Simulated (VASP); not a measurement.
# MgSe (P6_3mc) in VASP: notebook

Runs on MgSe. Level: PBE. Tasks: electric field gradients.

Program: VASP 6.6.1. These are calculated values, not measurements. Logs are shortened: lines on timing, memory, paths and dates and some standing lists are left out, and cuts for length are marked.

### 1 The cell of the first run

Symmetry: P6_3mc, No. 186, hexagonal system. Conventional cell: a = 4.249 Å, b = 4.249 Å, c = 6.862 Å, α = 90.00°, β = 90.00°, γ = 120.00°. Within 3.4 Å of Mg (site symmetry 3m) lie 4 Se at 2.59 to 2.60 Å. Within 3.4 Å of Se (site symmetry 3m) lie 4 Mg at 2.59 to 2.60 Å.

### 2 Electric field gradients, PBE (volume scaled by 1.02)

INCAR reads:

```
  PREC = Accurate
  ENCUT = 520
  EDIFF = 1E-8
  ISMEAR = -1
  SIGMA = 0.01
  LREAL = False
  LASPH = True
  NELM = 120
  ALGO = Normal
  ISIF = 2
  LWAVE = False
  LCHARG = False
  GGA = PE
  LEFG = True
  NBANDS = 16
  GGA_COMPAT = False
```

KPOINTS reads:

```
regular mesh
0
Gamma
  7 7 4
```

POSCAR reads:

```
MgSe
1.0
    4.2494247646      0.0000000000      0.0000000000
   -2.1247123823      3.6801097976      0.0000000000
    0.0000000000      0.0000000000      6.8618629723
Mg Se
2 2
Direct
    0.6666666667      0.3333333333      0.4983122400
    0.3333333333      0.6666666667      0.9983122400
    0.6666666667      0.3333333333      0.8766877600
    0.3333333333      0.6666666667      0.3766877600
```

Potentials or basis: VASP PAW PBE potentials, release 64 (Mg, Se).

The run is started by

```
$ cat potpaw_PBE.64/Mg/POTCAR potpaw_PBE.64/Se/POTCAR > POTCAR
$ mpirun -np 1 vasp_std > vasp.out
```

OUTCAR:

```text
PREC = Accurate
   ENCUT = 520
   EDIFF = 1E-8
   ISMEAR = -1
   LREAL = False
   LASPH = True
   NELM = 120
   ISIF = 2
   GGA = PE

 ion  position               nearest neighbor table
   1  0.667  0.333  0.498-   4 2.59   4 2.59   4 2.59   3 2.60
   2  0.333  0.667  0.998-   3 2.59   3 2.59   3 2.59   4 2.60
   3  0.667  0.333  0.877-   2 2.59   2 2.59   2 2.59   1 2.60
   4  0.333  0.667  0.377-   1 2.59   1 2.59   1 2.59   2 2.60

  LATTYP: Found a hexagonal cell.
 ALAT       =     4.2494247646
 C/A-ratio  =     1.6147745524

  Lattice vectors:

 A1 = (   4.2494247646,   0.0000000000,   0.0000000000)
 A2 = (  -2.1247123823,   3.6801097976,   0.0000000000)
 A3 = (   0.0000000000,   0.0000000000,   6.8618629723)

Analysis of symmetry for initial positions (statically):
=====================================================================
 Subroutine PRICEL returns:
 Original cell was already a primitive cell.

 Routine SETGRP: Setting up the symmetry group for a
 hexagonal supercell.

 Subroutine GETGRP returns: Found 12 space group operations
 (whereof  6 operations were pure point group operations)
 out of a pool of 24 trial point group operations.

The static configuration has the point symmetry C_3v.
 The point group associated with its full space group is C_6v.

Analysis of symmetry for dynamics (positions and initial velocities):
=====================================================================
 Subroutine PRICEL returns:
 Original cell was already a primitive cell.

 Routine SETGRP: Setting up the symmetry group for a
 hexagonal supercell.

 Subroutine GETGRP returns: Found 12 space group operations
 (whereof  6 operations were pure point group operations)
 out of a pool of 24 trial point group operations.

The dynamic configuration has the point symmetry C_3v.
 The point group associated with its full space group is C_6v.

 Subroutine INISYM returns: Found 12 space group operations
 (whereof  6 operations are pure point group operations),
 and found     1 'primitive' translations

----------------------------------------------------------------------------------------

                                     Primitive cell

  volume of cell :     107.3082

[... 140 lines left out ...]

 val. band max:        0.6111386763   @ k =   0.0000   0.0000   0.0000
 cond. band min:       3.1835969439   @ k =   0.0000   0.0000   0.0000
 fundamental gap:      2.5724582676
 Fermi energy:         0.8149471730

 k-point     1 :       0.0000    0.0000    0.0000
  band No.  band energies     occupation
      1     -10.9935      2.00000
      2     -10.4410      2.00000
      3      -2.5692      2.00000
      4       0.1224      2.00000
      5       0.1224      2.00000
      6       0.5520      2.00000
[... 433 lines left out ...]
      3      -2.2142      2.00000
      4      -2.2142      2.00000
      5      -1.1487      2.00000
      6      -1.1487      2.00000
[... 8 lines left out ...]
     15       8.9701      0.00000
     16       8.9701      0.00000

------------------------ aborting loop because EDIFF is reached ----------------------------------------

  FORCE on cell =-STRESS in cart. coord.  units (eV):
  Direction    XX          YY          ZZ          XY          YZ          ZX
  --------------------------------------------------------------------------------------
  -------------------------------------------------------------------------------------
  Total        0.0871391      0.0871391      0.0829028      0.0000000     -0.0000000      0.0000000
  in kB        1.3010399      1.3010399      1.2377894      0.0000000     -0.0000000      0.0000000
  external PRESSURE =       1.2799564 kB  Pullay stress =       0.0000000 kB

 VOLUME and BASIS-vectors are now :
 -----------------------------------------------------------------------------
  energy-cutoff  :      520.00
  volume of cell :      107.31
      direct lattice vectors                 reciprocal lattice vectors
     4.249424765  0.000000000  0.000000000     0.235325969  0.135865511  0.000000000
    -2.124712382  3.680109798  0.000000000     0.000000000  0.271731023  0.000000000
     0.000000000  0.000000000  6.861862972     0.000000000  0.000000000  0.145733018

 POSITION                                       TOTAL-FORCE (eV/Angst)
 -----------------------------------------------------------------------------------
      2.12471      1.22670      3.41935         0.000000      0.000000     -0.008210
     -0.00000      2.45341      6.85028        -0.000000     -0.000000     -0.008210
      2.12471      1.22670      6.01571         0.000000      0.000000      0.008210
     -0.00000      2.45341      2.58478        -0.000000      0.000000      0.008210
 -----------------------------------------------------------------------------------
    total drift:                               -0.000000     -0.000000     -0.000255

  FREE ENERGIE OF THE ION-ELECTRON SYSTEM (eV)
  ---------------------------------------------------
  free  energy   TOTEN  =       -15.0600123848 eV

  energy  without entropy=      -15.0600123848  energy(sigma->0) =      -15.06001238

 Electric field gradients (V/A^2)
---------------------------------------------------------------------
 ion       V_xx      V_yy      V_zz      V_xy      V_xz      V_yz
---------------------------------------------------------------------
   1      -0.395    -0.395     0.790     0.000    -0.000     0.000
   2      -0.395    -0.395     0.790     0.000     0.000    -0.000
   3       0.545     0.545    -1.090    -0.000    -0.000     0.000
   4       0.545     0.545    -1.090    -0.000     0.000    -0.000
---------------------------------------------------------------------

 Electric field gradients after diagonalization (V/A^2)
 (convention: |V_zz| > |V_xx| > |V_yy|)
----------------------------------------------------------------------
 ion       V_xx      V_yy      V_zz     asymmetry (V_yy - V_xx)/ V_zz
----------------------------------------------------------------------
   1      -0.395    -0.395     0.790       0.000
   2      -0.395    -0.395     0.790       0.000
   3       0.545     0.545    -1.090       0.001
   4       0.545     0.545    -1.090       0.001
----------------------------------------------------------------------

           NMR quadrupolar parameters

 Cq : quadrupolar parameter    Cq=e*Q*V_zz/h
 eta: asymmetry parameters     (V_yy - V_xx)/ V_zz
 Q  : nuclear electric quadrupole moment in mb (millibarn)
----------------------------------------------------------------------
 ion       Cq(MHz)       eta       Q (mb)
----------------------------------------------------------------------
   1       0.002       0.000       1.000
   2       0.002       0.000       1.000
   3      -0.003       0.001       1.000
   4      -0.003       0.001       1.000
----------------------------------------------------------------------
```

stdout:

```text
POSCAR found type information on POSCAR MgSe
 POSCAR found :  2 types and       4 ions
 scaLAPACK will be used
 LDA part: xc-table for (Slater+PW92), standard interpolation
 POSCAR, INCAR and KPOINTS ok, starting setup
 FFT: planning ... GRIDC
 FFT: planning ... GRID_SOFT
 FFT: planning ... GRID
 WAVECAR not read
 entering main loop
ion   1

ion   2

ion   3

ion   4
```

Wall time 52 s (1 thread of AMD EPYC 7R43 (Zen 3), shared host); peak memory 0.2 GiB.

Results:

- Free energy: -15.0600 eV
- Pressure: 0.1 GPa
- Largest force: 0.008 eV/Å
- Band gap on the k mesh: 2.57 eV, direct

Forces in eV/Å, atoms in the order of the input:
```
Mg   0.000  0.000 -0.008
Mg   0.000  0.000 -0.008
Se   0.000  0.000  0.008
Se   0.000  0.000  0.008
```

Electric field gradients, principal values (V/Å²):
| atom | least | middle | greatest (by size) |
| --- | --- | --- | --- |
| 1 Mg | -0.395 | -0.395 | 0.790 |
| 2 Mg | -0.395 | -0.395 | 0.790 |
| 3 Se | 0.545 | 0.545 | -1.090 |
| 4 Se | 0.545 | 0.545 | -1.090 |

Caveat: without QUAD_EFG the Cq values of the log hold for a quadrupole moment of 1 mb, not for the nuclei.

### 3 Electric field gradients, PBE (volume scaled by 1.06)

INCAR is that of step 2.

KPOINTS reads:

```
Automatic mesh
0
Gamma
  7 7 4
```

POSCAR reads:

```
MgSe
1.0
    4.3042621002      0.0000000000      0.0000000000
   -2.1521310501      3.7276003233      0.0000000000
    0.0000000000      0.0000000000      6.9504129063
Mg Se
2 2
Direct
    0.6666666667      0.3333333333      0.4983122400
    0.3333333333      0.6666666667      0.9983122400
    0.6666666667      0.3333333333      0.8766877600
    0.3333333333      0.6666666667      0.3766877600
```

Potentials or basis: VASP PAW PBE potentials, release 64 (Mg, Se).

The run is started by

```
$ cat potpaw_PBE.64/Mg/POTCAR potpaw_PBE.64/Se/POTCAR > POTCAR
$ mpirun -np 1 vasp_std > vasp.out
```

OUTCAR:

```text
PREC = Accurate
   ENCUT = 520
   EDIFF = 1E-8
   ISMEAR = -1
   LREAL = False
   LASPH = True
   NELM = 120
   ISIF = 2
   GGA = PE

 ion  position               nearest neighbor table
   1  0.667  0.333  0.498-   4 2.62   4 2.62   4 2.62   3 2.63
   2  0.333  0.667  0.998-   3 2.62   3 2.62   3 2.62   4 2.63
   3  0.667  0.333  0.877-   2 2.62   2 2.62   2 2.62   1 2.63
   4  0.333  0.667  0.377-   1 2.62   1 2.62   1 2.62   2 2.63

  LATTYP: Found a hexagonal cell.
 ALAT       =     4.3042621002
 C/A-ratio  =     1.6147745524

  Lattice vectors:

 A1 = (   4.3042621002,   0.0000000000,   0.0000000000)
 A2 = (  -2.1521310501,   3.7276003233,   0.0000000000)
 A3 = (   0.0000000000,   0.0000000000,   6.9504129063)

Analysis of symmetry for initial positions (statically):
=====================================================================
 Subroutine PRICEL returns:
 Original cell was already a primitive cell.

 Routine SETGRP: Setting up the symmetry group for a
 hexagonal supercell.

 Subroutine GETGRP returns: Found 12 space group operations
 (whereof  6 operations were pure point group operations)
 out of a pool of 24 trial point group operations.

The static configuration has the point symmetry C_3v.
 The point group associated with its full space group is C_6v.

Analysis of symmetry for dynamics (positions and initial velocities):
=====================================================================
 Subroutine PRICEL returns:
 Original cell was already a primitive cell.

 Routine SETGRP: Setting up the symmetry group for a
 hexagonal supercell.

 Subroutine GETGRP returns: Found 12 space group operations
 (whereof  6 operations were pure point group operations)
 out of a pool of 24 trial point group operations.

The dynamic configuration has the point symmetry C_3v.
 The point group associated with its full space group is C_6v.

 Subroutine INISYM returns: Found 12 space group operations
 (whereof  6 operations are pure point group operations),
 and found     1 'primitive' translations

----------------------------------------------------------------------------------------

                                     Primitive cell

  volume of cell :     111.5164

  direct lattice vectors                    reciprocal lattice vectors
     4.304262100  0.000000000  0.000000000     0.232327859  0.134134552  0.000000000
    -2.152131050  3.727600323  0.000000000     0.000000000  0.268269104  0.000000000
     0.000000000  0.000000000  6.950412906     0.000000000  0.000000000  0.143876344

  length of vectors
     4.304262100  4.304262100  6.950412906     0.268269104  0.268269104  0.143876344

  position of ions in fractional coordinates (direct lattice)
     0.666666667  0.333333333  0.498312240
     0.333333333  0.666666667  0.998312240
     0.666666667  0.333333333  0.876687760
     0.333333333  0.666666667  0.376687760

  ion indices of the primitive-cell ions
   primitive index   ion index
                 1           1
                 2           2
                 3           3
                 4           4

[... 86 lines left out ...]
   EFERMI_NEDOS =   21; number of points for ismear=-14 and -15
   IALGO  =     38    algorithm
   IMIX   =      4    mixing-type and parameters
     AMIX     =   0.40;   BMIX     =  1.00
     AMIX_MAG =   1.60;   BMIX_MAG =  1.00
  volume/ion in A,a.u.               =      27.88       188.14
  Fermi-wavevector in a.u.,A,eV,Ry     =   0.857042  1.619574  9.993757  0.734520
  Thomas-Fermi vector in A             =   1.974035
   LORBIT       =      0    0 simple, 1 ext, 2 COOP (PROOUT), +10 PAW based schemes
   GGA     = PE    functional components
   LHFCALC =     F    Hartree Fock is set to
   AEXX    =    0.0000 exact exchange contribution
   IVDW    =     0    specifies the selected vdW correction
   LEPSILON=     F    determine dielectric tensor
   LRPA    =     F    only Hartree local field effects (RPA)
 non-spin polarized calculation
  energy-cutoff  :      520.00
  volume of cell :      111.52
 maximum number of plane-waves:      3016
   NGX = 17   NGY = 17   NGZ = 25

 number of electron      15.9999999 magnetization

 Free energy of the ion-electron system (eV)
  ---------------------------------------------------
  ext. energy  EPLUGINS =         0.00000000
  ---------------------------------------------------
  free energy    TOTEN  =       -15.04131471 eV

  energy without entropy =      -15.04131471  energy(sigma->0) =      -15.04131471

 E-fermi :   0.6174     XC(G=0):  -7.9541

 val. band max:        0.3929324327   @ k =   0.0000   0.0000   0.0000
 cond. band min:       2.8024005078   @ k =   0.0000   0.0000   0.0000
 fundamental gap:      2.4094680751
 Fermi energy:         0.6174334707

 k-point     1 :       0.0000    0.0000    0.0000
  band No.  band energies     occupation
      1     -11.0945      2.00000
      2     -10.5913      2.00000
      3      -2.6538      2.00000
      4      -0.0746      2.00000
      5      -0.0746      2.00000
      6       0.3367      2.00000
[... 433 lines left out ...]
      3      -2.3266      2.00000
      4      -2.3266      2.00000
      5      -1.2743      2.00000
      6      -1.2743      2.00000
[... 8 lines left out ...]
     15       8.6579      0.00000
     16       8.6579      0.00000

------------------------ aborting loop because EDIFF is reached ----------------------------------------

  FORCE on cell =-STRESS in cart. coord.  units (eV):
  Direction    XX          YY          ZZ          XY          YZ          ZX
  --------------------------------------------------------------------------------------
  -------------------------------------------------------------------------------------
  Total       -1.0499693     -1.0499693     -1.0352270      0.0000000      0.0000000      0.0000000
  in kB      -15.0851123    -15.0851123    -14.8733068      0.0000000      0.0000000      0.0000000
  external PRESSURE =     -15.0145104 kB  Pullay stress =       0.0000000 kB

 VOLUME and BASIS-vectors are now :
 -----------------------------------------------------------------------------
  energy-cutoff  :      520.00
  volume of cell :      111.52
      direct lattice vectors                 reciprocal lattice vectors
     4.304262100  0.000000000  0.000000000     0.232327859  0.134134552  0.000000000
    -2.152131050  3.727600323  0.000000000     0.000000000  0.268269104  0.000000000
     0.000000000  0.000000000  6.950412906     0.000000000  0.000000000  0.143876344

 POSITION                                       TOTAL-FORCE (eV/Angst)
 -----------------------------------------------------------------------------------
      2.15213      1.24253      3.46348         0.000000     -0.000000     -0.004504
     -0.00000      2.48507      6.93868        -0.000000      0.000000     -0.004504
      2.15213      1.24253      6.09334        -0.000000      0.000000      0.004504
     -0.00000      2.48507      2.61814         0.000000     -0.000000      0.004504
 -----------------------------------------------------------------------------------
    total drift:                               -0.000000     -0.000000     -0.000073

  FREE ENERGIE OF THE ION-ELECTRON SYSTEM (eV)
  ---------------------------------------------------
  free  energy   TOTEN  =       -15.0413147129 eV

  energy  without entropy=      -15.0413147129  energy(sigma->0) =      -15.04131471

 Electric field gradients (V/A^2)
---------------------------------------------------------------------
 ion       V_xx      V_yy      V_zz      V_xy      V_xz      V_yz
---------------------------------------------------------------------
   1      -0.375    -0.375     0.750     0.000     0.000    -0.000
   2      -0.375    -0.375     0.750     0.000    -0.000     0.000
   3       0.687     0.686    -1.373    -0.000     0.000    -0.000
   4       0.687     0.686    -1.373    -0.000    -0.000     0.000
---------------------------------------------------------------------

 Electric field gradients after diagonalization (V/A^2)
 (convention: |V_zz| > |V_xx| > |V_yy|)
----------------------------------------------------------------------
 ion       V_xx      V_yy      V_zz     asymmetry (V_yy - V_xx)/ V_zz
----------------------------------------------------------------------
   1      -0.375    -0.375     0.750       0.000
   2      -0.375    -0.375     0.750       0.000
   3       0.687     0.686    -1.373       0.001
   4       0.687     0.686    -1.373       0.001
----------------------------------------------------------------------

           NMR quadrupolar parameters

 Cq : quadrupolar parameter    Cq=e*Q*V_zz/h
 eta: asymmetry parameters     (V_yy - V_xx)/ V_zz
 Q  : nuclear electric quadrupole moment in mb (millibarn)
----------------------------------------------------------------------
 ion       Cq(MHz)       eta       Q (mb)
----------------------------------------------------------------------
   1       0.002       0.000       1.000
   2       0.002       0.000       1.000
   3      -0.003       0.001       1.000
   4      -0.003       0.001       1.000
----------------------------------------------------------------------
```

stdout:

```text
POSCAR found type information on POSCAR MgSe
 POSCAR found :  2 types and       4 ions
 scaLAPACK will be used
 LDA part: xc-table for (Slater+PW92), standard interpolation
 POSCAR, INCAR and KPOINTS ok, starting setup
 FFT: planning ... GRIDC
 FFT: planning ... GRID_SOFT
 FFT: planning ... GRID
 WAVECAR not read
 entering main loop
ion   1

ion   2

ion   3

ion   4
```

It took 46 s on 1 thread of AMD EPYC 7R43 (Zen 3), shared host; peak memory 0.2 GiB.

Results:

* Free energy: -15.0413 eV
* Pressure: -1.5 GPa
* Largest force: 0.005 eV/Å
* Band gap on the k mesh: 2.41 eV, direct

Forces in eV/Å, atoms in the order of the input:
```
Mg   0.000  0.000 -0.005
Mg   0.000  0.000 -0.005
Se   0.000  0.000  0.005
Se   0.000  0.000  0.005
```

Electric field gradients, principal values (V/Å²):
```csv
atom,least,middle,greatest (by size)
1 Mg,-0.375,-0.375,0.750
2 Mg,-0.375,-0.375,0.750
3 Se,0.686,0.687,-1.373
4 Se,0.686,0.687,-1.373
```

Caveat: without QUAD_EFG the Cq values of the log hold for a quadrupole moment of 1 mb, not for the nuclei.

(Continued in part 2 of 3.)
